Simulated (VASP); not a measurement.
Crystal: BeH2.

```
CELL_PARAMETERS angstrom
0.00000 1.97495 1.97495
1.97495 0.00000 1.97495
1.97495 1.97495 0.00000
ATOMIC_POSITIONS crystal
Be 0.00000 0.00000 0.00000
H 0.25000 0.25000 0.25000
H 0.75000 0.75000 0.75000
```

Base run:

| Quantity | Value |
| --- | --- |
| Program | VASP 6.6.1 |
| Functional | PBEsol |
| Potentials or basis | VASP PAW PBE potentials, release 64 (Be, H) |
| Cutoff | 600 eV |
| k mesh | 8 × 8 × 8 |
| Occupations | fermi-dirac, width 0.02 eV |
| Spin | no spin polarisation |

Its results: band gap on the k mesh zero (bands 2 and 3 overlap by 5.10 eV); pressure -1.0 GPa.

Task: The run is repeated on the same cell with these changes: dispersion from none to D3(BJ). What comes out?

Result: Band gap on the k mesh zero (bands 2 and 3 overlap by 5.10 eV); pressure -4.2 GPa.

Dispersion adds attraction, which lowers the pressure at fixed volume and, as a term added to the energy, leaves the levels alone.

Caveats: the structure was generated, so it needn't be the stable form of BeH2; the PAW data sets were made with another functional, which shifts forces and pressure a little; the cell stands under tension (at least some runs).

Wall times with 3 atoms in the input: PBEsol single point, 4.6 s on one MPI rank of Intel Xeon (Emerald Rapids); PBEsol+D3(BJ) single point, 4.7 s on one MPI rank of Intel Xeon 8481C. Launch command: `mpirun -np 1 vasp_std > vasp.out`. This isn't a like-for-like benchmark. The hosts were shared with other jobs.
